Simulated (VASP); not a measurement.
# Cd (P6_3/mmc) in VASP: relaxation of cell and atoms with PBEsol

Aim: the relaxation of cell and atoms of Cd with PBEsol.

All numbers are computed with VASP 6.6.1; they aren't measurements. Logs are shortened: lines on timing, memory, paths and dates and some standing lists are left out, and cuts for length are marked.

## Step 1: The cell of the first run

Symmetry: P6_3/mmc, No. 194, hexagonal system. Conventional cell: a = 3.130 Å, b = 3.130 Å, c = 5.111 Å, α = 90.00°, β = 90.00°, γ = 120.00°. Cd (site symmetry -6m2) has 12 Cd at 3.13 Å within 4.1 Å.

## Step 2: Relaxation of cell and atoms, PBEsol

Input file INCAR:

```
  PREC = Accurate
  ENCUT = 500
  EDIFF = 1E-7
  ISMEAR = 1
  SIGMA = 0.05
  LREAL = F
  LASPH = T
  NELM = 120
  ALGO = Normal
  ISIF = 3
  LWAVE = F
  LCHARG = F
  GGA = PS
  IBRION = 2
  NSW = 60
  EDIFFG = -0.01
  GGA_COMPAT = F
  NELMIN = 4
```

Input file KPOINTS:

```
Automatic mesh
0
Gamma
  9 9 5
```

Input file POSCAR:

```
Cd
1.0
    3.1300000000      0.0000000000      0.0000000000
   -1.5650000000      2.7106595138      0.0000000000
    0.0000000000      0.0000000000      5.1112900000
Cd
2
Direct
    0.3333333333      0.6666666667      0.2500000000
    0.6666666667      0.3333333333      0.7500000000
```

Potentials or basis: VASP PAW PBE potentials, release 64 (Cd).

On the command line:

```
cat potpaw_PBE.64/Cd/POTCAR > POTCAR
mpirun -np 1 vasp_std > vasp.out
```

OUTCAR:

```text
PREC = Accurate
   ENCUT = 500
   EDIFF = 1E-7
   ISMEAR = 1
   LREAL = F
   LASPH = T
   NELM = 120
   ISIF = 3
   GGA = PS
   IBRION = 2
   NSW = 60
   EDIFFG = -0.01
   NELMIN = 4

 ion  position               nearest neighbor table
   1  0.333  0.667  0.250-   2 3.13   2 3.13   2 3.13   2 3.13   2 3.13   2 3.13
   2  0.667  0.333  0.750-   1 3.13   1 3.13   1 3.13   1 3.13   1 3.13   1 3.13

  LATTYP: Found a hexagonal cell.
 ALAT       =     3.1300000000
 C/A-ratio  =     1.6330000000

  Lattice vectors:

 A1 = (   3.1300000000,   0.0000000000,   0.0000000000)
 A2 = (  -1.5650000000,   2.7106595138,   0.0000000000)
 A3 = (   0.0000000000,   0.0000000000,   5.1112900000)

Analysis of symmetry for initial positions (statically):
=====================================================================
 Subroutine PRICEL returns:
 Original cell was already a primitive cell.

 Routine SETGRP: Setting up the symmetry group for a
 hexagonal supercell.

 Subroutine GETGRP returns: Found 24 space group operations
 (whereof 12 operations were pure point group operations)
 out of a pool of 24 trial point group operations.

The static configuration has the point symmetry D_3d.
 The point group associated with its full space group is D_6h.

Analysis of symmetry for dynamics (positions and initial velocities):
=====================================================================
 Subroutine PRICEL returns:
 Original cell was already a primitive cell.

 Routine SETGRP: Setting up the symmetry group for a
 hexagonal supercell.

 Subroutine GETGRP returns: Found 24 space group operations
 (whereof 12 operations were pure point group operations)
 out of a pool of 24 trial point group operations.

The dynamic configuration has the point symmetry D_3d.
 The point group associated with its full space group is D_6h.

 Subroutine INISYM returns: Found 24 space group operations
 (whereof 12 operations are pure point group operations),
 and found     1 'primitive' translations

----------------------------------------------------------------------------------------

                                     Primitive cell

  volume of cell :      43.3660

  direct lattice vectors                    reciprocal lattice vectors
     3.130000000  0.000000000  0.000000000     0.319488818  0.184456955  0.000000000
    -1.565000000  2.710659514  0.000000000     0.000000000  0.368913910  0.000000000
     0.000000000  0.000000000  5.111290000     0.000000000  0.000000000  0.195645326

  length of vectors
     3.130000000  3.130000000  5.111290000     0.368913910  0.368913910  0.195645326

  position of ions in fractional coordinates (direct lattice)
     0.333333333  0.666666667  0.250000000
     0.666666667  0.333333333  0.750000000

  ion indices of the primitive-cell ions
   primitive index   ion index
                 1           1
                 2           2

----------------------------------------------------------------------------------------

 KPOINTS: Automatic mesh

Automatic generation of k-mesh.
 Grid dimensions read from file:
 generate k-points for:    9    9    5

 Generating k-lattice:

  Cartesian coordinates                     Fractional coordinates (reciprocal lattice)
     0.035498758  0.020495217  0.000000000     0.111111111  0.000000000  0.000000000
     0.000000000  0.040990434  0.000000000     0.000000000  0.111111111  0.000000000
     0.000000000  0.000000000  0.039129065     0.000000000  0.000000000  0.200000000

  Length of vectors
     0.040990434  0.040990434  0.039129065

  Shift w.r.t. Gamma in fractional coordinates (k-lattice)
     0.000000000  0.000000000  0.000000000

 Subroutine IBZKPT returns following result:
 ===========================================

 Found     36 irreducible k-points:

 Following reciprocal coordinates:
            Coordinates               Weight
  0.000000  0.000000  0.000000      1.000000
  0.111111 -0.000000  0.000000      6.000000
  0.222222 -0.000000  0.000000      6.000000
  0.333333 -0.000000  0.000000      6.000000
  0.444444 -0.000000  0.000000      6.000000
  0.111111  0.111111  0.000000      6.000000
[... 16 lines left out ...]
  0.333333  0.222222  0.200000     24.000000
  0.333333  0.333333  0.200000      4.000000
 [... further k-points ...]
   k-points           NKPTS =     36   k-points in BZ     NKDIM =     36   number of bands    NBANDS=     16
   number of dos      NEDOS =    301   number of ions     NIONS =      2
   total plane-waves  NPLWV =  23040
   dimension x,y,z NGX =    24 NGY =   24 NGZ =   40
   dimension x,y,z NGXF=    48 NGYF=   48 NGZF=   80
   ions per type =               2
   NGX,Y,Z   is equivalent  to a cutoff of  12.75, 12.75, 13.01 a.u.
   NGXF,Y,Z  is equivalent  to a cutoff of  25.49, 25.49, 26.02 a.u.
 SYSTEM =  unknown system
   PREC   = accura    normal or accurate (medium, high low for compatibility)
   ISTART =      0    job   : 0-new  1-cont  2-samecut
   ICHARG =      2    charge: 1-file 2-atom 10-const
   ISPIN  =      1    spin polarized calculation?
   LNONCOLLINEAR =      F non collinear calculations
   LSORBIT =      F    spin-orbit coupling
   LASPH  =      T    aspherical Exc in radial PAW
   ENCUT  =  500.0 eV  36.75 Ry    6.06 a.u.   5.71  5.71  9.32*2*pi/ulx,y,z
   NELM   =    120;   NELMIN=  4; NELMDL= -5     # of ELM steps
   EDIFF  = 0.1E-06   stopping-criterion for ELM
   LREAL  =      F    real-space projection
   EDIFFG = -.1E-01   stopping-criterion for IOM
   NSW    =     60    number of steps for IOM
   IBRION =      2    ionic relax: 0-MD 1-quasi-New 2-CG
   NFREE  =      1    steps in history (QN), initial steepest desc. (CG)
   ISIF   =      3    stress and relaxation
   ISYM   =      2    0-nonsym 1-usesym 2-fastsym
   POTIM  = 0.5000    time-step for ionic-motion
   TEBEG  =    0.0;   TEEND  =   0.0 temperature during run
   PSTRESS=    0.0 pullay stress
   NELECT =      24.0000    total number of electrons
   NUPDOWN=      -1.0000    fix difference up-down
   EMIN   =  10.00;   EMAX   =-10.00  energy-range for DOS
   EFERMI =   0.00;   METHOD = LEGACY
   ISMEAR =     1;   SIGMA  =   0.05  broadening in eV -4-tet -1-fermi 0-gaus
   EFERMI_NEDOS =   21; number of points for ismear=-14 and -15
   IALGO  =     38    algorithm
   IMIX   =      4    mixing-type and parameters
     AMIX     =   0.40;   BMIX     =  1.00
     AMIX_MAG =   1.60;   BMIX_MAG =  1.00
  volume/ion in A,a.u.               =      21.68       146.32
  Fermi-wavevector in a.u.,A,eV,Ry     =   1.344091  2.539963 24.580017  1.806580
  Thomas-Fermi vector in A             =   2.472112
   LORBIT       =      0    0 simple, 1 ext, 2 COOP (PROOUT), +10 PAW based schemes
   GGA     = PS    functional components
   LHFCALC =     F    Hartree Fock is set to
   AEXX    =    0.0000 exact exchange contribution
   IVDW    =     0    specifies the selected vdW correction
   LEPSILON=     F    determine dielectric tensor
   LRPA    =     F    only Hartree local field effects (RPA)
 conjugate gradient relaxation of ions
 non-spin polarized calculation
 Methfessel and Paxton  Order N= 1 SIGMA  =   0.05
  energy-cutoff  :      500.00
  volume of cell :       43.37
 maximum number of plane-waves:      1113
 NGX is ok and might be reduce to    24

--------------------------------------- Ionic step        1  -------------------------------------------

 number of electron      23.9999993 magnetization

 Free energy of the ion-electron system (eV)
  ---------------------------------------------------
  ext. energy  EPLUGINS =         0.00000000
  ---------------------------------------------------
  free energy    TOTEN  =        -2.35323973 eV

  energy without entropy =       -2.35319427  energy(sigma->0) =       -2.35322458

------------------------ aborting loop because EDIFF is reached ----------------------------------------

  FORCE on cell =-STRESS in cart. coord.  units (eV):
  Direction    XX          YY          ZZ          XY          YZ          ZX
  --------------------------------------------------------------------------------------
  -------------------------------------------------------------------------------------
  Total       -0.6646488     -0.6646488     -0.1145161      0.0000000      0.0000000     -0.0000000
  in kB      -24.5557387    -24.5557387     -4.2308469      0.0000000      0.0000000     -0.0000000
  external PRESSURE =     -17.7807748 kB  Pullay stress =       0.0000000 kB

 VOLUME and BASIS-vectors are now :
 -----------------------------------------------------------------------------
  energy-cutoff  :      500.00
  volume of cell :       43.37
      direct lattice vectors                 reciprocal lattice vectors
     3.130000000  0.000000000  0.000000000     0.319488818  0.184456955  0.000000000
    -1.565000000  2.710659514  0.000000000     0.000000000  0.368913910  0.000000000
     0.000000000  0.000000000  5.111290000     0.000000000  0.000000000  0.195645326
[... 217 lines left out ...]
 POSITION                                       TOTAL-FORCE (eV/Angst)
 -----------------------------------------------------------------------------------
     -0.00000      1.76326      1.28199         0.000000     -0.000000      0.000000
      1.52703      0.88163      3.84598        -0.000000      0.000000     -0.000000
 -----------------------------------------------------------------------------------
    total drift:                               -0.000000      0.000000      0.000000

  FREE ENERGIE OF THE ION-ELECTRON SYSTEM (eV)
  ---------------------------------------------------
  free  energy   TOTEN  =        -2.3678902643 eV

  energy  without entropy=       -2.3680352908  energy(sigma->0) =       -2.36793861

--------------------------------------- Ionic step        8  -------------------------------------------

 number of electron      23.9999998 magnetization

 Free energy of the ion-electron system (eV)
  ---------------------------------------------------
  ext. energy  EPLUGINS =         0.00000000
  ---------------------------------------------------
  free energy    TOTEN  =        -2.36838046 eV

  energy without entropy =       -2.36834551  energy(sigma->0) =       -2.36836881

 E-fermi :   3.1470     XC(G=0): -11.4390

 val. band max:        3.1215526281   @ k =   0.2222   0.1111   0.0000
 cond. band min:       3.1750413076   @ k =   0.3333  -0.0000   0.0000
 fundamental gap:      0.0534886795
 Fermi energy:         3.1470497226

 k-point     1 :       0.0000    0.0000    0.0000
  band No.  band energies     occupation
      1      -6.8064      2.00000
      2      -6.3027      2.00000
      3      -6.1639      2.00000
      4      -6.1564      2.00000
      5      -6.1564      2.00000
      6      -6.0632      2.00000
[... 8 lines left out ...]
     15      16.5092      0.00000
     16      16.6999      0.00000
[... 419 lines left out ...]
 k-point    24 :       0.3333    0.3333    0.2000
  band No.  band energies     occupation
      1      -6.5601      2.00000
      2      -6.3740      2.00000
      3      -6.3740      2.00000
      4      -6.0767      2.00000
      5      -6.0277      2.00000
      6      -6.0277      2.00000
[... 8 lines left out ...]
     15       6.3872      0.00000
     16       6.9285      0.00000

 [... further k-points ...]

------------------------ aborting loop because EDIFF is reached ----------------------------------------

  FORCE on cell =-STRESS in cart. coord.  units (eV):
  Direction    XX          YY          ZZ          XY          YZ          ZX
  --------------------------------------------------------------------------------------
  -------------------------------------------------------------------------------------
  Total       -0.0087771     -0.0087771      0.0153002      0.0000000      0.0000000      0.0000000
  in kB       -0.3388642     -0.3388642      0.5907082      0.0000000      0.0000000      0.0000000
  external PRESSURE =      -0.0290067 kB  Pullay stress =       0.0000000 kB

 VOLUME and BASIS-vectors are now :
 -----------------------------------------------------------------------------
  energy-cutoff  :      500.00
  volume of cell :       41.50
      direct lattice vectors                 reciprocal lattice vectors
     3.049220190 -0.000000000 -0.000000000     0.327952702  0.189343581 -0.000000000
    -1.524610095  2.640702146  0.000000000     0.000000000  0.378687162  0.000000000
     0.000000000 -0.000000000  5.153798822     0.000000000  0.000000000  0.194031633

 POSITION                                       TOTAL-FORCE (eV/Angst)
 -----------------------------------------------------------------------------------
     -0.00000      1.76047      1.28845         0.000000      0.000000     -0.000000
      1.52461      0.88023      3.86535        -0.000000     -0.000000      0.000000
 -----------------------------------------------------------------------------------
    total drift:                               -0.000000      0.000000      0.000000

  FREE ENERGIE OF THE ION-ELECTRON SYSTEM (eV)
  ---------------------------------------------------
  free  energy   TOTEN  =        -2.3683804595 eV

  energy  without entropy=       -2.3683455106  energy(sigma->0) =       -2.36836881

 reached required accuracy - stopping structural energy minimisation
```

Wall time 2.6 min (1 thread of AMD EPYC (Zen 3), shared host); peak memory 0.14 GiB.

Results:

```yaml
Free_energy: -2.3684 eV
Relaxed_volume: 20.75 Å³/atom
Relaxed_cell: a = 3.049 Å, b = 3.049 Å, c = 5.154 Å, α = 90.00°, β = 90.00°, γ = 120.00°
Space_group_after_relaxing_to_0.1_Å: P6_3/mmc (No. 194)
Energy_gained_by_relaxing: 7.6 meV/atom
Ionic_steps: 8
Pressure_after_relaxing: 0.0 GPa
Band_gap_on_the_k_mesh: zero (bands 12 and 13 overlap by 2.66 eV)
```

The path:
| step | energy change (eV) | largest force (eV/Å) | pressure (GPa) | volume (Å³) |
| --- | --- | --- | --- | --- |
| 1 | 0.0000 | 0.0000 | -1.78 | 43.37 |
| 2 | -0.0123 | 0.0000 | -0.16 | 41.87 |
| 3 | -0.0126 | 0.0000 | 0.02 | 41.64 |
| 4 | -0.0129 | 0.0000 | 0.46 | 41.17 |
| 5 | -0.0129 | 0.0000 | 0.24 | 41.36 |
| 6 | -0.0129 | 0.0000 | 0.30 | 41.31 |
| 7 | -0.0147 | 0.0000 | 0.06 | 41.42 |
| 8 | -0.0151 | 0.0000 | 0.00 | 41.50 |

Final structure:
```cif
data_structure
_symmetry_space_group_name_H-M 'P 1'
_symmetry_Int_Tables_number 1
_cell_length_a 3.0492
_cell_length_b 3.0492
_cell_length_c 5.1538
_cell_angle_alpha 90.000
_cell_angle_beta 90.000
_cell_angle_gamma 120.000
_cell_volume 41.50
loop_
_atom_site_label
_atom_site_type_symbol
_atom_site_fract_x
_atom_site_fract_y
_atom_site_fract_z
_atom_site_occupancy
Cd1 Cd 0.33333 0.66667 0.25000 1
Cd2 Cd 0.66667 0.33333 0.75000 1
```

Caveat: the PAW data sets were made with another functional, which shifts forces and pressure a little.

The gap in the log of VASP goes by the Fermi energy; the results here count the filled bands.